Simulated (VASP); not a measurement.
Wanted: the native input for a VASP 6.6.1 run.

| Quantity | Value |
| --- | --- |
| Task | relaxation of the atoms |
| Functional | PBEsol |
| Potentials or basis | VASP PAW PBE potentials, release 64 (W_sv, N) |
| Cutoff | 520 eV |
| k mesh | 9 × 9 × 1 |
| Occupations | gaussian, width 0.1 eV |
| Spin | no spin polarisation |
| Dipole correction | yes |
| Atoms held fixed (from 0) | [0, 1] |
| Further INCAR settings | ALGO = Normal; EDIFF = 1e-06; IBRION = 2; EDIFFG = -0.03; NSW = 90 |

The structure of W5N lies in POSCAR:

```
W5N
1.0
    3.1543602768      0.0000000000      0.0000000000
    0.0000000000      3.1543602768      0.0000000000
    0.0000000000      0.0000000000     25.3087205537
W N
5 1
Selective dynamics
Direct
    0.5000000000      0.5000000000      0.3358526158  F F F
    0.0000000000      0.0000000000      0.3981702717  F F F
    0.5000000000      0.5000000000      0.4591284181  T T T
    0.0000000000      0.0000000000      0.5233039978  T T T
    0.5000000000      0.5000000000      0.5784891153  T T T
    0.0000000000      0.0000000000      0.6156304634  T T T
```

These files were run (other wordings do the same):

INCAR

```
  PREC = Accurate
  ENCUT = 520
  EDIFF = 1E-6
  ISMEAR = 0
  SIGMA = 0.1
  LREAL = False
  LASPH = True
  NELM = 100
  ALGO = Normal
  ISIF = 2
  LWAVE = False
  LCHARG = False
  LDIPOL = True
  IDIPOL = 3
  DIPOL = 0.5 0.5 0.485
  GGA = PS
  IBRION = 2
  NSW = 90
  EDIFFG = -0.03
```

KPOINTS

```
regular mesh
0
Gamma
  9 9 1
```

Potentials or basis: VASP PAW PBE potentials, release 64 (W_sv, N).

The run is started by

```bash
$ cat potpaw_PBE.64/W_sv/POTCAR potpaw_PBE.64/N/POTCAR > POTCAR
$ mpirun -np 1 vasp_std > vasp.out
```

Results of the run:

```
Energy gained by relaxing : 188.4 meV/atom
Ionic steps               : 12
Band gap on the k mesh    : zero (an odd number of electrons rules out a gap without spin polarisation)
```

Caveat: spin-orbit coupling is left out, which moves the levels of the heavy elements.

Wall time 17 min on 1 thread of Intel(R) Xeon(R) 6975P-C (Granite Rapids), with other jobs on the host, peak memory 0.41 GiB.
